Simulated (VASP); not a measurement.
Write the native input for VASP 6.6.1 that does the following.

| Quantity | Value |
| --- | --- |
| Task | single point |
| Functional | PBE |
| Potentials or basis | VASP PAW PBE potentials, release 64 (Si, As) |
| Cutoff | 500 eV |
| k mesh | 6 × 6 × 6 |
| Occupations | gaussian, width 0.1 eV |
| Spin | no spin polarisation |
| Dipole correction | no |
| Further INCAR settings | ALGO = Normal; EDIFF = 1e-06; NBANDS = 16 |

The structure of Si3As lies in POSCAR:

```
Si3As
1.0
    0.0000000000      3.1815962742      3.1815962742
    3.1815962742      0.0000000000      3.1815962742
    3.1815962742      3.1815962742      0.0000000000
Si As
3 1
Direct
    0.5000000000      0.5000000000      0.5000000000
    0.2500000000      0.2500000000      0.2500000000
    0.7500000000      0.7500000000      0.7500000000
    0.0000000000      0.0000000000      0.0000000000
```

The input as run:

INCAR

```
PREC = Accurate ; ENCUT = 500
EDIFF = 1E-6 ; ISMEAR = 0
SIGMA = 0.1 ; LREAL = False
LASPH = True ; NELM = 120
ALGO = Normal ; ISIF = 2
LWAVE = False ; LCHARG = True
GGA = PE ; LELF = True
LVHAR = True ; NBANDS = 16
GGA_COMPAT = False
```

KPOINTS

```
Automatic mesh
0
Gamma
  6 6 6
```

Potentials or basis: VASP PAW PBE potentials, release 64 (Si, As).

The run is started by

```bash
$ cat potpaw_PBE.64/Si/POTCAR potpaw_PBE.64/As/POTCAR > POTCAR
$ mpirun -np 1 vasp_std > vasp.out
```

Results of the run:

```
Pressure               : 0.0 GPa
Band gap on the k mesh : zero (an odd number of electrons rules out a gap without spin polarisation)
```

Caveat: an odd number of electrons without spin polarisation forces a metal; a magnetic or distorted state may lie lower.

Wall time 16 s on 1 thread of Intel Xeon 8481C (shared host), peak memory 0.2 GiB.
